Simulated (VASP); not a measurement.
Input of a VASP 6.6.1 run:

INCAR

```
PREC = Accurate ; ENCUT = 420
EDIFF = 1E-6 ; ISMEAR = -1
SIGMA = 0.05 ; LREAL = F
LASPH = T ; NELM = 200
ALGO = Normal ; ISIF = 2
LWAVE = F ; LCHARG = F
ISPIN = 2 ; MAGMOM = 0 0.429 0 0.429 0 0.429 0 0 0.429 0 0.429 0 0 0.429 0.429
LORBIT = 11 ; GGA = PS
NBANDS = 50 ; NELECT = 65.0
GGA_COMPAT = F
```

File KPOINTS:

```
Automatic mesh
0
Gamma
  1 1 1
  0.5 0.5 0.5
```

Contents of POSCAR:

```
SrB7P7
1.0
    9.0403780000      0.0000000000      0.0000000000
    0.0000000000      4.5201890000      0.0000000000
    0.0000000000      0.0000000000      4.5201890000
B P Sr
7 7 1
Direct
    0.0163480000      0.0262040000      0.0021950000
    0.4900370000      0.0008770000      0.9917750000
    0.2469590000      0.5011280000      0.9949950000
    0.7369710000      0.5079750000      0.9957930000
    0.2439930000      0.0021320000      0.4998750000
    0.7461720000      0.9853830000      0.4680330000
    0.0001440000      0.5167230000      0.4860580000
    0.1318010000      0.2465140000      0.2425290000
    0.3752110000      0.7628210000      0.2456180000
    0.8930780000      0.7321870000      0.2350430000
    0.3904350000      0.2538110000      0.7242230000
    0.8769830000      0.2728660000      0.7361230000
    0.1319730000      0.7514270000      0.7445170000
    0.6239020000      0.7338240000      0.7279770000
    0.4905110000      0.5142370000      0.4744960000
```

Potentials or basis: VASP PAW PBE potentials, release 64 (B, P, Sr_sv).

Command:

```bash
$ cat potpaw_PBE.64/B/POTCAR potpaw_PBE.64/P/POTCAR potpaw_PBE.64/Sr_sv/POTCAR > POTCAR
$ mpirun -np 1 vasp_std > vasp.out
```

Problem. What does it give for the site moments?

Solution. B +0.00, +0.04, +0.05, +0.03, +0.02, -0.00 (each value once); P +0.01, +0.16, +0.00, +0.10 (each value once); Sr +0.42 μB.

Problem. What does it give for the largest force?

Solution. 19.279 eV/Å.

Forces in eV/Å, atoms in the order of the input:
```
B    -1.974  -2.379  -1.859
B     1.224  -1.959  -2.154
B     1.320   0.083  -0.511
B     3.285  -1.299   0.164
B     1.390  -0.007  -0.338
B     2.254   0.896   0.447
B     1.786  -1.884   1.415
P    -0.308   1.363   0.923
P    -8.478  11.347 -12.064
P    -3.260   3.870  -1.607
P    -7.533 -11.887  13.176
P    -1.200  -1.815   0.811
P    -1.780   1.128   0.942
P     9.642  10.091  11.585
Sr    3.634  -7.546 -10.932
```

Caveat: the k points lie up to 1.39 Å⁻¹ apart, too coarse for converged energies, forces and pressures; the cell carries a net charge on a neutralising background, which shifts energy and pressure; the PAW data sets were made with another functional, which shifts forces and pressure a little.

Time and hardware: the PBEsol single point behind this (15 atoms in its input) took 34 s of wall time on one MPI rank of Intel Xeon (Emerald Rapids). The host was shared, so the time is rough.
